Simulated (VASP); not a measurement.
# Al30Si (a cell with a defect) in VASP: a series of runs

Runs on Al30Si (a cell with a defect). Level: PBE. Tasks: single point.

All numbers are computed with VASP 6.6.1; they aren't measurements. Logs are shortened: lines on timing, memory, paths and dates and some standing lists are left out, and cuts for length are marked.

## 1. The cell of the first run

The cell holds a defect, 31 atoms: a = 8.100 Å, b = 8.100 Å, c = 8.100 Å, α = 90.00°, β = 90.00°, γ = 90.00°.

## 2. Single point, PBE

INCAR reads:

```
SYSTEM = Al30Si
ALGO     = Normal         ! electronic algorithm
EDIFF    = 1E-6           ! SCF threshold, eV
ENCUT    = 520            ! plane-wave cutoff, eV
GGA      = PE             ! functional
ISIF     = 2              ! what is computed and relaxed
ISMEAR   = -1             ! smearing method
LASPH    = .TRUE.         ! aspherical terms in the spheres
LCHARG   = .FALSE.        ! write CHGCAR
LREAL    = Auto         
LWAVE    = .FALSE.        ! write WAVECAR
NBANDS   = 68             ! bands
NELM     = 80             ! most SCF steps
PREC     = Accurate       ! precision mode
SIGMA    = 0.15           ! smearing width, eV
```

KPOINTS reads:

```
k-points
0
G
  2 2 2
  0 0 0
```

POSCAR reads:

```
Al30Si
1.0
    8.1000000000      0.0000000000      0.0000000000
    0.0000000000      8.1000000000      0.0000000000
    0.0000000000      0.0000000000      8.1000000000
Al Si
30 1
Direct
    0.4913993827     -0.0000261728      0.0108498765
    0.7488988889      0.2493411111      0.0016958025
    0.7396067901     -0.0000223457      0.2609833333
    0.0006922222      0.0000043210      0.0028096296
    0.2471619753      0.2526661728      0.0011402469
    0.5014265432      0.5000156790     -0.0084156790
    0.7488651852      0.7506251852      0.0017238272
    0.5029251852      0.2688235802      0.2444344444
    0.7562529630      0.5000102469      0.2503511111
    0.7464206173      0.2518370370      0.5043229630
    0.7464861728     -0.0000016049      0.7504867901
   -0.0025140741      0.4999787654      0.0005935802
    0.2471597531      0.7472737037      0.0011327160
   -0.0010775309      0.2480956790      0.2501009877
    0.2475306173      0.4999740741      0.2517806173
    0.5029530864      0.7310387654      0.2443723457
   -0.0017564198     -0.0000248148      0.4990535802
    0.2492503704      0.2521562963      0.4997111111
    0.4990432099      0.4999669136      0.5026759259
    0.7464402469      0.7481108642      0.5043241975
    0.2558606173     -0.0000255556      0.7477532099
    0.5015469136      0.2474403704      0.7494439506
    0.7505688889      0.4999888889      0.7526217284
   -0.0010937037      0.7518503704      0.2501225926
   -0.0021041975      0.5000164198      0.5030233333
    0.2492120988      0.7477577778      0.4997393827
    0.0006100000      0.2529720988      0.7502240741
    0.2485425926      0.5000039506      0.7508937037
    0.5015374074      0.7524995062      0.7494850617
    0.0006349383      0.7470025926      0.7501861728
    0.4248320988      0.0001016049      0.3919544444
```

Potentials or basis: VASP PAW PBE potentials, release 64 (Al, Si).

Launch:

```sh
$ cat potpaw_PBE.64/Al/POTCAR potpaw_PBE.64/Si/POTCAR > POTCAR
$ mpirun -np 1 vasp_std > vasp.out
```

OUTCAR:

```text
SYSTEM = Al30Si
   EDIFF = 1E-6
   ENCUT = 520
   GGA = PE
   ISIF = 2
   ISMEAR = -1
   LASPH = .TRUE.
   LREAL = Auto
   NELM = 80
   PREC = Accurate

 ion  position               nearest neighbor table
   1  0.491  1.000  0.011-   5 2.85  13 2.85   3 2.85  21 2.86   8 2.89  16 2.89   7 2.90   2 2.90
                            29 2.92  22 2.92  11 2.95  31 3.13
   2  0.749  0.249  0.002-   8 2.80   6 2.85  14 2.85  12 2.86   9 2.86  22 2.86  23 2.86  11 2.87
                             4 2.87  27 2.88   1 2.90   3 2.91
   3  0.740  1.000  0.261-  31 2.76  10 2.84  20 2.84  17 2.85   1 2.85   8 2.90  16 2.90  24 2.91
                            14 2.91   7 2.91   2 2.91   4 2.97
   4  0.001  0.000  0.003-  14 2.84  24 2.84   5 2.86  13 2.86   2 2.87   7 2.87  27 2.90  30 2.90
                            11 2.90  21 2.92   3 2.97
   5  0.247  0.253  0.001-  12 2.85   1 2.85  14 2.85  27 2.85  28 2.85  15 2.85   4 2.86   8 2.86
                             6 2.87  22 2.90  21 2.90
   6  0.501  0.500  0.992-  16 2.77   8 2.78  23 2.80  28 2.83  29 2.83  22 2.83   7 2.85   2 2.85
                            13 2.87   5 2.87   9 2.94  15 2.94
   7  0.749  0.751  0.002-  16 2.80   6 2.85  24 2.85  12 2.86   9 2.86  29 2.86  23 2.86  11 2.87
                             4 2.87  30 2.88   1 2.90   3 2.91
   8  0.503  0.269  0.244-  31 2.56   6 2.78   9 2.78  15 2.79   2 2.80  19 2.81   5 2.86   1 2.89
                            10 2.89   3 2.90  18 2.92
   9  0.756  0.500  0.250-  16 2.78   8 2.78  12 2.81  25 2.83  24 2.83  14 2.83   7 2.86   2 2.86
[... 28 lines left out ...]
                             7 2.86  19 2.87  29 2.87  22 2.87
  24  0.999  0.752  0.250-   9 2.83   4 2.84  17 2.85  13 2.85   7 2.85  26 2.86  15 2.87  12 2.87
                            25 2.89  20 2.90   3 2.91
  25  0.998  0.500  0.503-  30 2.83  27 2.83   9 2.83  23 2.85  28 2.86  26 2.86  18 2.86  20 2.86
                            10 2.86  15 2.87  24 2.89  14 2.89
  26  0.249  0.748  0.500-  31 2.64  15 2.84  19 2.85  28 2.86  30 2.86  25 2.86  24 2.86  21 2.87
                            29 2.88  17 2.88  16 2.92
  27  0.001  0.253  0.750-  25 2.83  28 2.83  23 2.85  12 2.85   5 2.85  18 2.86  10 2.86   2 2.88
                            17 2.89   4 2.90  11 2.90  21 2.91
  28  0.249  0.500  0.751-   6 2.83  30 2.83  27 2.83  13 2.85   5 2.85  25 2.86  19 2.86  26 2.86
                            18 2.86  12 2.87  29 2.90  22 2.90
  29  0.502  0.752  0.749-  20 2.81  11 2.82  21 2.82   6 2.83  19 2.86   7 2.86  23 2.87  26 2.88
                            28 2.90  13 2.90   1 2.92
  30  0.001  0.747  0.750-  25 2.83  28 2.83  23 2.85  12 2.85  13 2.85  26 2.86  20 2.86   7 2.88
                            17 2.89   4 2.90  11 2.90  21 2.91
  31  0.425  0.000  0.392-   8 2.56  16 2.57  18 2.64  26 2.64   3 2.76   1 3.13  21 3.19

  LATTYP: Found a simple cubic cell.
 ALAT       =     8.1000000000

  Lattice vectors:

 A1 = (   8.1000000000,   0.0000000000,   0.0000000000)
 A2 = (   0.0000000000,   8.1000000000,   0.0000000000)
 A3 = (   0.0000000000,   0.0000000000,   8.1000000000)

Analysis of symmetry for initial positions (statically):
=====================================================================
 Subroutine PRICEL returns:
 Original cell was already a primitive cell.

 Routine SETGRP: Setting up the symmetry group for a
 simple cubic supercell.

 Subroutine GETGRP returns: Found  1 space group operations
 (whereof  1 operations were pure point group operations)
 out of a pool of 48 trial point group operations.

The static configuration has the point symmetry C_1 .

Analysis of symmetry for dynamics (positions and initial velocities):
=====================================================================
 Subroutine PRICEL returns:
 Original cell was already a primitive cell.

 Routine SETGRP: Setting up the symmetry group for a
 simple cubic supercell.

 Subroutine GETGRP returns: Found  1 space group operations
 (whereof  1 operations were pure point group operations)
 out of a pool of 48 trial point group operations.

The dynamic configuration has the point symmetry C_1 .

 Subroutine INISYM returns: Found  1 space group operations
 (whereof  1 operations are pure point group operations),
 and found     1 'primitive' translations

----------------------------------------------------------------------------------------

                                     Primitive cell

  volume of cell :     531.4410

  direct lattice vectors                    reciprocal lattice vectors
     8.100000000  0.000000000  0.000000000     0.123456790  0.000000000  0.000000000
[... 77 lines left out ...]
Automatic generation of k-mesh.
 Grid dimensions read from file:
 generate k-points for:    2    2    2

 Generating k-lattice:

  Cartesian coordinates                     Fractional coordinates (reciprocal lattice)
     0.061728395  0.000000000  0.000000000     0.500000000  0.000000000  0.000000000
     0.000000000  0.061728395  0.000000000     0.000000000  0.500000000  0.000000000
     0.000000000  0.000000000  0.061728395     0.000000000  0.000000000  0.500000000

  Length of vectors
     0.061728395  0.061728395  0.061728395

  Shift w.r.t. Gamma in fractional coordinates (k-lattice)
     0.000000000  0.000000000  0.000000000

 Subroutine IBZKPT returns following result:
 ===========================================

 Found      8 irreducible k-points:

 Following reciprocal coordinates:
            Coordinates               Weight
  0.000000  0.000000  0.000000      1.000000
  0.500000  0.000000  0.000000      1.000000
  0.000000  0.500000  0.000000      1.000000
  0.000000  0.000000  0.500000      1.000000
  0.500000  0.500000  0.000000      1.000000
  0.000000  0.500000  0.500000      1.000000
  0.500000  0.000000  0.500000      1.000000
  0.500000  0.500000  0.500000      1.000000
   k-points           NKPTS =      8   k-points in BZ     NKDIM =      8   number of bands    NBANDS=     68
   number of dos      NEDOS =    301   number of ions     NIONS =     31
   total plane-waves  NPLWV = 216000
   dimension x,y,z NGX =    60 NGY =   60 NGZ =   60
   dimension x,y,z NGXF=   120 NGYF=  120 NGZF=  120
   ions per type =              30   1
   NGX,Y,Z   is equivalent  to a cutoff of  12.31, 12.31, 12.31 a.u.
   NGXF,Y,Z  is equivalent  to a cutoff of  24.63, 24.63, 24.63 a.u.
 SYSTEM =  Al30Si
   PREC   = accura    normal or accurate (medium, high low for compatibility)
   ISTART =      0    job   : 0-new  1-cont  2-samecut
   ICHARG =      2    charge: 1-file 2-atom 10-const
   ISPIN  =      1    spin polarized calculation?
   LNONCOLLINEAR =      F non collinear calculations
   LSORBIT =      F    spin-orbit coupling
   LASPH  =      T    aspherical Exc in radial PAW
   ENCUT  =  520.0 eV  38.22 Ry    6.18 a.u.  15.06 15.06 15.06*2*pi/ulx,y,z
   NELM   =     80;   NELMIN=  2; NELMDL= -5     # of ELM steps
   EDIFF  = 0.1E-05   stopping-criterion for ELM
   LREAL  =      T    real-space projection
   EDIFFG = 0.1E-04   stopping-criterion for IOM
   NSW    =      0    number of steps for IOM
   IBRION =     -1    ionic relax: 0-MD 1-quasi-New 2-CG
   NFREE  =      0    steps in history (QN), initial steepest desc. (CG)
   ISIF   =      2    stress and relaxation
   ISYM   =      2    0-nonsym 1-usesym 2-fastsym
   POTIM  = 0.5000    time-step for ionic-motion
   TEBEG  =    0.0;   TEEND  =   0.0 temperature during run
   PSTRESS=    0.0 pullay stress
   NELECT =      94.0000    total number of electrons
   NUPDOWN=      -1.0000    fix difference up-down
   EMIN   =  10.00;   EMAX   =-10.00  energy-range for DOS
   EFERMI =   0.00;   METHOD = LEGACY
   ISMEAR =    -1;   SIGMA  =   0.15  broadening in eV -4-tet -1-fermi 0-gaus
   EFERMI_NEDOS =   21; number of points for ismear=-14 and -15
   IALGO  =     38    algorithm
   IMIX   =      4    mixing-type and parameters
     AMIX     =   0.40;   BMIX     =  1.00
     AMIX_MAG =   1.60;   BMIX_MAG =  1.00
  volume/ion in A,a.u.               =      17.14       115.69
  Fermi-wavevector in a.u.,A,eV,Ry     =   0.918965  1.736593 11.490081  0.844497
  Thomas-Fermi vector in A             =   2.044106
   LORBIT       =      0    0 simple, 1 ext, 2 COOP (PROOUT), +10 PAW based schemes
   GGA     = PE    functional components
   LHFCALC =     F    Hartree Fock is set to
   AEXX    =    0.0000 exact exchange contribution
   IVDW    =     0    specifies the selected vdW correction
   LEPSILON=     F    determine dielectric tensor
   LRPA    =     F    only Hartree local field effects (RPA)
 non-spin polarized calculation
  energy-cutoff  :      520.00
  volume of cell :      531.44
 maximum number of plane-waves:     14400
   NGX = 31   NGY = 31   NGZ = 31

 number of electron      94.0000001 magnetization

 Free energy of the ion-electron system (eV)
  ---------------------------------------------------
  ext. energy  EPLUGINS =         0.00000000
  ---------------------------------------------------
  free energy    TOTEN  =      -116.39165571 eV

  energy without entropy =     -115.27835830  energy(sigma->0) =     -115.83500700

 E-fermi :   7.3418     XC(G=0): -10.0446

 val. band max:        7.3350468047   @ k =   0.5000   0.0000   0.0000
 cond. band min:       7.3673338491   @ k =   0.0000   0.0000   0.5000
 fundamental gap:      0.0322870443
 Fermi energy:         7.3417972523

 k-point     1 :       0.0000    0.0000    0.0000
  band No.  band energies     occupation
      1      -3.4359      2.00000
      2      -1.6705      2.00000
      3      -1.2408      2.00000
      4      -1.1767      2.00000
      5      -1.1731      2.00000
      6      -1.1523      2.00000
[... 485 lines left out ...]
     58      10.5766      0.00000
     59      10.6115      0.00000
 [bands above 59 left out]

------------------------ aborting loop because EDIFF is reached ----------------------------------------

  FORCE on cell =-STRESS in cart. coord.  units (eV):
  Direction    XX          YY          ZZ          XY          YZ          ZX
  --------------------------------------------------------------------------------------
  -------------------------------------------------------------------------------------
  Total       -2.7078865     -2.4337189     -2.7788356     -0.0016340     -0.0042612      0.1192249
  in kB       -8.1636803     -7.3371254     -8.3775762     -0.0049263     -0.0128466      0.3594369
  external PRESSURE =      -7.9594606 kB  Pullay stress =       0.0000000 kB

 VOLUME and BASIS-vectors are now :
 -----------------------------------------------------------------------------
  energy-cutoff  :      520.00
  volume of cell :      531.44
      direct lattice vectors                 reciprocal lattice vectors
     8.100000000  0.000000000  0.000000000     0.123456790  0.000000000  0.000000000
     0.000000000  8.100000000  0.000000000     0.000000000  0.123456790  0.000000000
     0.000000000  0.000000000  8.100000000     0.000000000  0.000000000  0.123456790

 POSITION                                       TOTAL-FORCE (eV/Angst)
 -----------------------------------------------------------------------------------
      3.98033      8.09979      0.08788         0.016353      0.000372     -0.026275
      6.06608      2.01966      0.01374        -0.007079      0.000323     -0.006633
      5.99081      8.09982      2.11396         0.024263     -0.000013     -0.018354
      0.00561      0.00004      0.02276        -0.002033     -0.001556     -0.011982
      2.00201      2.04660      0.00924         0.001970     -0.000821     -0.016895
      4.06155      4.05013      8.03183         0.002603     -0.003271     -0.015170
[... 23 lines left out ...]
      0.00514      6.05072      6.07651        -0.008197      0.000693     -0.001811
      3.44114      0.00082      3.17483         0.215131     -0.011533      0.274796
 -----------------------------------------------------------------------------------
    total drift:                               -0.051736      0.001190      0.037656

  FREE ENERGIE OF THE ION-ELECTRON SYSTEM (eV)
  ---------------------------------------------------
  free  energy   TOTEN  =      -116.3916557067 eV

  energy  without entropy=     -115.2783583016  energy(sigma->0) =     -115.83500700
```

Run time: 5.3 min. Hardware: 1 thread of Intel Xeon 8481C, shared host; peak memory 0.56 GiB.

Results:

- Free energy: -116.3917 eV
- Pressure: -0.8 GPa
- Largest force: 0.349 eV/Å
- Band gap on the k mesh: zero (bands 47 and 48 overlap by 0.86 eV)

Forces on the atoms (eV/Å):
```
Al   0.016  0.000 -0.026
Al  -0.007  0.000 -0.007
Al   0.024  0.000 -0.018
Al  -0.002 -0.002 -0.012
Al   0.002 -0.001 -0.017
Al   0.003 -0.003 -0.015
Al  -0.004  0.001 -0.009
Al  -0.023 -0.026 -0.017
Al  -0.022 -0.003  0.001
Al  -0.021 -0.015 -0.008
Al  -0.008 -0.001 -0.004
Al  -0.007  0.001  0.000
Al   0.000  0.002 -0.016
Al  -0.013  0.001  0.000
Al  -0.006  0.000 -0.004
Al  -0.029  0.036 -0.009
Al  -0.020  0.001  0.009
Al  -0.018  0.009 -0.009
Al   0.000  0.001 -0.006
Al  -0.023  0.015 -0.007
Al   0.009  0.000 -0.025
Al   0.002 -0.004 -0.020
Al  -0.007  0.000 -0.007
Al  -0.012  0.000 -0.003
Al  -0.024 -0.003 -0.003
Al  -0.012 -0.004 -0.012
Al  -0.006  0.000 -0.005
Al  -0.003 -0.002 -0.004
Al   0.003  0.005 -0.022
Al  -0.008  0.001 -0.002
Si   0.215 -0.012  0.275
```

Caveat: the k points lie up to 0.39 Å⁻¹ apart, too coarse for converged energies and pressures of a metal.

[end of part 1 of 2]

The gap in the log of VASP goes by the Fermi energy; the results here count the filled bands.